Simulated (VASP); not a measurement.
# SnO2 in VASP: a series of runs

SnO2 is run at these levels: PBE; tasks: single point.

Program: VASP 6.6.1. These are calculated values, not measurements. Logs are shortened: lines on timing, memory, paths and dates and some standing lists are left out, and cuts for length are marked.

### Step 1. The cell of the first run

The typed cell holds 6 atoms: a = 4.880 Å, b = 4.880 Å, c = 3.168 Å, α = 90.00°, β = 90.00°, γ = 90.00°.

### Step 2. Single point, PBE

The input, INCAR:

```
PREC = Accurate ; ENCUT = 520
EDIFF = 1E-6 ; ISMEAR = 0
SIGMA = 0.05 ; LREAL = False
LASPH = True ; NELM = 80
ALGO = Normal ; ISIF = 2
LWAVE = False ; LCHARG = False
GGA = PE ; NBANDS = 35
```

The input, KPOINTS:

```
Automatic mesh
0
Gamma
  6 6 8
```

The input, POSCAR:

```
SnO2
1.0
    4.8804606745      0.0000000000      0.0000000000
    0.0000000000      4.8804744875      0.0000000000
    0.0000000000      0.0000000000      3.1683950699
Sn O
2 4
Direct
    0.5000000000      0.5000000000      0.5000000000
    0.0000000000      0.0000000000      0.0000000000
    0.2772793161      0.2773372085      0.0000000000
    0.7772793161      0.2226627915      0.5000000000
    0.2227206839      0.7773372085      0.5000000000
    0.7227206839      0.7226627915      0.0000000000
```

Potentials or basis: VASP PAW PBE potentials, release 64 (Sn_d, O).

Command:

```bash
cat potpaw_PBE.64/Sn_d/POTCAR potpaw_PBE.64/O/POTCAR > POTCAR
mpirun -np 1 vasp_std > vasp.out
```

OUTCAR:

```text
PREC = Accurate
   ENCUT = 520
   EDIFF = 1E-6
   ISMEAR = 0
   LREAL = False
   LASPH = True
   NELM = 80
   ISIF = 2
   GGA = PE

 ion  position               nearest neighbor table
   1  0.500  0.500  0.500-   4 1.91   5 1.91   3 2.21   6 2.21   3 2.21   6 2.21
   2  0.000  0.000  0.000-   3 1.91   6 1.91   5 2.21   4 2.21   4 2.21   5 2.21
   3  0.277  0.277  0.000-   2 1.91   1 2.21   1 2.21
   4  0.777  0.223  0.500-   1 1.91   2 2.21   2 2.21
   5  0.223  0.777  0.500-   1 1.91   2 2.21   2 2.21
   6  0.723  0.723  0.000-   2 1.91   1 2.21   1 2.21

  LATTYP: Found a simple tetragonal cell.
 ALAT       =     4.8804606745
 C/A-ratio  =     0.6492000000

  Lattice vectors:

 A1 = (   4.8804606745,   0.0000000000,   0.0000000000)
 A2 = (   0.0000000000,   4.8804744875,   0.0000000000)
 A3 = (   0.0000000000,   0.0000000000,   3.1683950699)

Analysis of symmetry for initial positions (statically):
=====================================================================
 Subroutine PRICEL returns:
 Original cell was already a primitive cell.

 Routine SETGRP: Setting up the symmetry group for a
 simple tetragonal supercell.

 Subroutine GETGRP returns: Found  8 space group operations
 (whereof  4 operations were pure point group operations)
 out of a pool of 16 trial point group operations.

The static configuration has the point symmetry C_2h.
 The point group associated with its full space group is D_2h.

Analysis of symmetry for dynamics (positions and initial velocities):
=====================================================================
 Subroutine PRICEL returns:
 Original cell was already a primitive cell.

 Routine SETGRP: Setting up the symmetry group for a
 simple tetragonal supercell.

 Subroutine GETGRP returns: Found  8 space group operations
 (whereof  4 operations were pure point group operations)
 out of a pool of 16 trial point group operations.

The dynamic configuration has the point symmetry C_2h.
 The point group associated with its full space group is D_2h.

 Subroutine INISYM returns: Found  8 space group operations
 (whereof  4 operations are pure point group operations),
 and found     1 'primitive' translations

----------------------------------------------------------------------------------------

                                     Primitive cell

  volume of cell :      75.4679

  direct lattice vectors                    reciprocal lattice vectors
     4.880460675  0.000000000  0.000000000     0.204898690  0.000000000  0.000000000
     0.000000000  4.880474487  0.000000000     0.000000000  0.204898110  0.000000000
     0.000000000  0.000000000  3.168395070     0.000000000  0.000000000  0.315617206

  length of vectors
     4.880460675  4.880474487  3.168395070     0.204898690  0.204898110  0.315617206

  position of ions in fractional coordinates (direct lattice)
     0.500000000  0.500000000  0.500000000
     0.000000000  0.000000000  0.000000000
     0.277279316  0.277337209  0.000000000
     0.777279316  0.222662791  0.500000000
     0.222720684  0.777337209  0.500000000
     0.722720684  0.722662791  0.000000000

  ion indices of the primitive-cell ions
   primitive index   ion index
                 1           1
                 2           2
                 3           3
                 4           4
                 5           5
                 6           6

----------------------------------------------------------------------------------------

 KPOINTS: Automatic mesh

Automatic generation of k-mesh.
 Grid dimensions read from file:
 generate k-points for:    6    6    8

 Generating k-lattice:

  Cartesian coordinates                     Fractional coordinates (reciprocal lattice)
     0.034149782  0.000000000  0.000000000     0.166666667  0.000000000  0.000000000
     0.000000000  0.034149685  0.000000000     0.000000000  0.166666667  0.000000000
     0.000000000  0.000000000  0.039452151     0.000000000  0.000000000  0.125000000

  Length of vectors
     0.034149782  0.034149685  0.039452151

  Shift w.r.t. Gamma in fractional coordinates (k-lattice)
     0.000000000  0.000000000  0.000000000

 Subroutine IBZKPT returns following result:
 ===========================================

 Found     80 irreducible k-points:

 Following reciprocal coordinates:
            Coordinates               Weight
  0.000000  0.000000  0.000000      1.000000
  0.166667  0.000000  0.000000      2.000000
  0.000000  0.166667  0.000000      2.000000
  0.333333  0.000000  0.000000      2.000000
  0.000000  0.333333  0.000000      2.000000
  0.500000  0.000000  0.000000      1.000000
[... 16 lines left out ...]
  0.000000  0.500000  0.125000      2.000000
  0.166667  0.166667  0.125000      8.000000
 [... further k-points ...]
   k-points           NKPTS =     80   k-points in BZ     NKDIM =     80   number of bands    NBANDS=     35
   number of dos      NEDOS =    301   number of ions     NIONS =      6
   total plane-waves  NPLWV =  31104
   dimension x,y,z NGX =    36 NGY =   36 NGZ =   24
   dimension x,y,z NGXF=    72 NGYF=   72 NGZF=   48
   ions per type =               2   4
   NGX,Y,Z   is equivalent  to a cutoff of  12.26, 12.26, 12.59 a.u.
   NGXF,Y,Z  is equivalent  to a cutoff of  24.53, 24.53, 25.19 a.u.
 SYSTEM =  unknown system
   PREC   = accura    normal or accurate (medium, high low for compatibility)
   ISTART =      0    job   : 0-new  1-cont  2-samecut
   ICHARG =      2    charge: 1-file 2-atom 10-const
   ISPIN  =      1    spin polarized calculation?
   LNONCOLLINEAR =      F non collinear calculations
   LSORBIT =      F    spin-orbit coupling
   LASPH  =      T    aspherical Exc in radial PAW
   ENCUT  =  520.0 eV  38.22 Ry    6.18 a.u.   9.07  9.07  5.89*2*pi/ulx,y,z
   NELM   =     80;   NELMIN=  2; NELMDL= -5     # of ELM steps
   EDIFF  = 0.1E-05   stopping-criterion for ELM
   LREAL  =      F    real-space projection
   EDIFFG = 0.1E-04   stopping-criterion for IOM
   NSW    =      0    number of steps for IOM
   IBRION =     -1    ionic relax: 0-MD 1-quasi-New 2-CG
   NFREE  =      0    steps in history (QN), initial steepest desc. (CG)
   ISIF   =      2    stress and relaxation
   ISYM   =      2    0-nonsym 1-usesym 2-fastsym
   POTIM  = 0.5000    time-step for ionic-motion
   TEBEG  =    0.0;   TEEND  =   0.0 temperature during run
   PSTRESS=    0.0 pullay stress
   NELECT =      52.0000    total number of electrons
   NUPDOWN=      -1.0000    fix difference up-down
   EMIN   =  10.00;   EMAX   =-10.00  energy-range for DOS
   EFERMI =   0.00;   METHOD = LEGACY
   ISMEAR =     0;   SIGMA  =   0.05  broadening in eV -4-tet -1-fermi 0-gaus
   EFERMI_NEDOS =   21; number of points for ismear=-14 and -15
   IALGO  =     38    algorithm
   IMIX   =      4    mixing-type and parameters
     AMIX     =   0.40;   BMIX     =  1.00
     AMIX_MAG =   1.60;   BMIX_MAG =  1.00
  volume/ion in A,a.u.               =      12.58        84.88
  Fermi-wavevector in a.u.,A,eV,Ry     =   1.445956  2.732461 28.446926  2.090790
  Thomas-Fermi vector in A             =   2.564080
   LORBIT       =      0    0 simple, 1 ext, 2 COOP (PROOUT), +10 PAW based schemes
   GGA     = PE    functional components
   LHFCALC =     F    Hartree Fock is set to
   AEXX    =    0.0000 exact exchange contribution
   IVDW    =     0    specifies the selected vdW correction
   LEPSILON=     F    determine dielectric tensor
   LRPA    =     F    only Hartree local field effects (RPA)
 non-spin polarized calculation
 Gauss-broadening in eV      SIGMA  =   0.05
  energy-cutoff  :      520.00
  volume of cell :       75.47
 maximum number of plane-waves:      2060
   NGX = 19   NGY = 19   NGZ = 11

 number of electron      51.9999992 magnetization

 Free energy of the ion-electron system (eV)
  ---------------------------------------------------
  ext. energy  EPLUGINS =         0.00000000
  ---------------------------------------------------
  free energy    TOTEN  =       -35.85638360 eV

  energy without entropy =      -35.85623421  energy(sigma->0) =      -35.85630891

 E-fermi :   5.6186     XC(G=0): -10.9892

 val. band max:        5.5889895982   @ k =   0.0000   0.0000   0.0000
 cond. band min:       5.6468051911   @ k =   0.0000   0.0000   0.0000
 fundamental gap:      0.0578155929
 Fermi energy:         5.6186380864

 k-point     1 :       0.0000    0.0000    0.0000
  band No.  band energies     occupation
      1     -15.9126      2.00000
      2     -15.3240      2.00000
      3     -14.9246      2.00000
      4     -14.8798      2.00000
      5     -14.8000      2.00000
      6     -14.8000      2.00000
[... 27 lines left out ...]
     34      18.1411      0.00000
     35      18.3831      0.00000

 k-point     2 :       0.1667    0.0000    0.0000
  band No.  band energies     occupation
      1     -15.8782      2.00000
      2     -15.3667      2.00000
      3     -14.9224      2.00000
      4     -14.8844      2.00000
      5     -14.7978      2.00000
      6     -14.7977      2.00000
[... 27 lines left out ...]
     34      17.9298      0.00000
     35      18.1034      0.00000

 k-point     3 :       0.0000    0.1667    0.0000
  band No.  band energies     occupation
      1     -15.8782      2.00000
      2     -15.3667      2.00000
      3     -14.9224      2.00000
      4     -14.8844      2.00000
      5     -14.7978      2.00000
      6     -14.7977      2.00000
[... 27 lines left out ...]
     34      17.9333      0.00000
     35      18.4319      0.00000
[... 723 lines left out ...]
 k-point    23 :       0.0000    0.5000    0.1250
  band No.  band energies     occupation
      1     -15.6387      2.00000
      2     -15.6387      2.00000
      3     -14.8927      2.00000
      4     -14.8927      2.00000
      5     -14.8174      2.00000
      6     -14.8174      2.00000
[... 27 lines left out ...]
     34      16.0883      0.00000
     35      18.2852      0.00000

 k-point    24 :       0.1667    0.1667    0.1250
  band No.  band energies     occupation
      1     -15.8206      2.00000
      2     -15.4195      2.00000
      3     -14.8956      2.00000
      4     -14.8771      2.00000
      5     -14.8746      2.00000
      6     -14.8168      2.00000
[... 27 lines left out ...]
     34      17.5300      0.00000
     35      17.6983      0.00000

 [... further k-points ...]

------------------------ aborting loop because EDIFF is reached ----------------------------------------

  FORCE on cell =-STRESS in cart. coord.  units (eV):
  Direction    XX          YY          ZZ          XY          YZ          ZX
  --------------------------------------------------------------------------------------
  -------------------------------------------------------------------------------------
  Total        2.0979252      2.1042687      1.9527662      0.0000000      0.0000000      0.0000000
  in kB       44.5387877     44.6734599     41.4570728      0.0000000      0.0000000      0.0000000
  external PRESSURE =      43.5564401 kB  Pullay stress =       0.0000000 kB

 VOLUME and BASIS-vectors are now :
 -----------------------------------------------------------------------------
  energy-cutoff  :      520.00
  volume of cell :       75.47
      direct lattice vectors                 reciprocal lattice vectors
     4.880460675  0.000000000  0.000000000     0.204898690  0.000000000  0.000000000
     0.000000000  4.880474487  0.000000000     0.000000000  0.204898110  0.000000000
     0.000000000  0.000000000  3.168395070     0.000000000  0.000000000  0.315617206

 POSITION                                       TOTAL-FORCE (eV/Angst)
 -----------------------------------------------------------------------------------
      2.44023      2.44024      1.58420         0.000000      0.000000      0.000000
      0.00000      0.00000      0.00000         0.000000      0.000000      0.000000
      1.35325      1.35354      0.00000         2.475609      2.475667      0.000000
      3.79348      1.08670      1.58420         2.475609     -2.475667      0.000000
      1.08698      3.79377      1.58420        -2.475609      2.475667     -0.000000
      3.52721      3.52694      0.00000        -2.475609     -2.475667     -0.000000
 -----------------------------------------------------------------------------------
    total drift:                                0.000000      0.000000      0.000000

  FREE ENERGIE OF THE ION-ELECTRON SYSTEM (eV)
  ---------------------------------------------------
  free  energy   TOTEN  =       -35.8563836036 eV

  energy  without entropy=      -35.8562342082  energy(sigma->0) =      -35.85630891
```

It took 75 s on 1 thread of AMD EPYC 9R45 (Zen 5), shared host; peak memory 0.26 GiB.

What came out:

| Property | Result |
| --- | --- |
| Free energy | -35.8564 eV |
| Pressure | 4.4 GPa |
| Largest force | 3.501 eV/Å |
| Band gap on the k mesh | 0.06 eV |

Forces in eV/Å, atoms in the order of the input:
```
Sn   0.000  0.000  0.000
Sn   0.000  0.000  0.000
O    2.476  2.476  0.000
O    2.476 -2.476  0.000
O   -2.476  2.476  0.000
O   -2.476 -2.476  0.000
```

Stress tensor (GPa, compression positive):
```
4.45 0.00 0.00
0.00 4.47 0.00
0.00 0.00 4.15
```

Levels at points of the mesh, in eV from the valence-band top:
```csv
k point,band 22,band 23,band 24,band 25,band 26,band 27,band 28,band 29,band 30,band 31
"(0.00, 0.00, 0.00)",-1.21,-1.16,-0.83,-0.83,0.00,0.06,5.99,5.99,6.89,9.07
"(0.50, 0.00, 0.00)",-2.36,-1.12,-1.12,-0.52,-0.52,3.73,3.73,7.51,7.51,10.30
"(0.00, 0.50, 0.00)",-2.36,-1.12,-1.12,-0.52,-0.52,3.73,3.73,7.51,7.51,10.29
"(0.50, 0.50, 0.00)",-2.27,-1.28,-1.28,-0.95,-0.95,4.73,4.73,7.50,7.50,11.06
"(0.00, 0.00, 0.50)",-3.41,-1.58,-1.58,-1.19,-1.19,5.10,5.10,7.79,7.79,10.13
"(0.50, 0.00, 0.50)",-1.99,-1.05,-1.05,-0.76,-0.76,5.46,5.46,6.17,6.17,10.11
"(0.00, 0.50, 0.50)",-1.99,-1.05,-1.05,-0.76,-0.76,5.46,5.46,6.17,6.17,10.11
"(0.50, 0.50, 0.50)",-1.69,-0.81,-0.81,-0.68,-0.68,2.74,2.74,9.10,9.10,9.46
```

Caveat: the cell differs from its parent crystal (atoms shifted along a free coordinate, c/a of the conventional cell at fixed volume 0.6492); the cell stands under pressure; semilocal functionals underestimate gaps, and a narrow one can read as zero; spin-orbit coupling is left out, which moves the levels of the heavy elements; forces of over 1 eV/Å act on the atoms, so gaps and moduli don't describe the material at rest.

### Step 3. Single point, PBE (12.58 Å³/atom, c/a of the conventional cell at fixed volume 0.6492)

The input, INCAR:

```
SYSTEM = SnO2
PREC     = Accurate       ! precision mode
ENCUT    = 520            ! plane-wave cutoff, eV
EDIFF    = 1E-7           ! SCF threshold, eV
ISMEAR   = 0              ! smearing method
SIGMA    = 0.05           ! smearing width, eV
LREAL    = .FALSE.        ! projectors in reciprocal space
LASPH    = .TRUE.         ! aspherical terms in the spheres
NELM     = 100            ! most SCF steps
ALGO     = Normal         ! electronic algorithm
ISIF     = 2              ! what is computed and relaxed
LWAVE    = .FALSE.        ! write WAVECAR
LCHARG   = .FALSE.        ! write CHGCAR
GGA      = PE             ! functional
NBANDS   = 35             ! bands
```

The input, KPOINTS:

```
Automatic mesh
0
G
  6 6 8
  0 0 0
```

The input, POSCAR:

```
SnO2
1.0
    4.8804606745      0.0000000000      0.0000000000
    0.0000000000      4.8804744875      0.0000000000
    0.0000000000      0.0000000000      3.1683950699
Sn O
2 4
Direct
    0.5000000000      0.5000000000      0.5000000000
    0.0000000000      0.0000000000      0.0000000000
    0.3065724418      0.3066303342      0.0000000000
    0.8065724418      0.1933696658      0.5000000000
    0.1934275582      0.8066303342      0.5000000000
    0.6934275582      0.6933696658      0.0000000000
```

Potentials or basis: VASP PAW PBE potentials, release 64 (Sn_d, O).

Command:

```bash
cat potpaw_PBE.64/Sn_d/POTCAR potpaw_PBE.64/O/POTCAR > POTCAR
mpirun -np 1 vasp_std > vasp.out
```

It took 86 s on 1 thread of AMD EPYC 9R45 (Zen 5), shared host; peak memory 0.26 GiB.

It converged, with:

| Property | Result |
| --- | --- |
| Free energy | -37.2733 eV |
| Pressure | 2.0 GPa |
| Largest force | 0.089 eV/Å |
| Band gap on the k mesh | 0.80 eV |

Forces in eV/Å, atoms in the order of the input:
```
Sn   0.000  0.000  0.000
Sn   0.000  0.000  0.000
O   -0.063 -0.063  0.000
O   -0.063  0.063  0.000
O    0.063 -0.063  0.000
O    0.063  0.063  0.000
```

Stress tensor (GPa, compression positive):
```
-0.41  0.00  0.00
 0.00 -0.41  0.00
 0.00  0.00  6.76
```

Levels at points of the mesh, in eV from the valence-band top:
```csv
k point,band 22,band 23,band 24,band 25,band 26,band 27,band 28,band 29,band 30,band 31
"(0.00, 0.00, 0.00)",-1.18,-1.18,-0.78,-0.78,0.00,0.80,5.97,6.28,6.28,10.14
"(0.50, 0.00, 0.00)",-1.92,-1.14,-1.14,-0.64,-0.64,3.92,3.92,7.05,7.05,10.21
"(0.00, 0.50, 0.00)",-1.92,-1.14,-1.14,-0.64,-0.64,3.92,3.92,7.05,7.05,10.21
"(0.50, 0.50, 0.00)",-1.84,-1.24,-1.24,-0.91,-0.91,4.38,4.38,7.32,7.32,10.27
"(0.00, 0.00, 0.50)",-2.58,-1.51,-1.51,-1.19,-1.19,5.63,5.63,9.26,9.26,10.26
"(0.50, 0.00, 0.50)",-1.66,-1.04,-1.04,-0.81,-0.81,5.86,5.86,7.44,7.44,10.90
"(0.00, 0.50, 0.50)",-1.66,-1.04,-1.04,-0.81,-0.81,5.86,5.86,7.44,7.44,10.90
"(0.50, 0.50, 0.50)",-2.52,-0.95,-0.95,-0.82,-0.82,4.34,4.34,8.59,8.59,10.58
```

Caveat: the cell differs from its parent crystal (c/a of the conventional cell at fixed volume 0.6492); the stress differs along the axes, from -0 to 7 GPa; semilocal functionals underestimate gaps, and a narrow one can read as zero; spin-orbit coupling is left out, which moves the levels of the heavy elements.
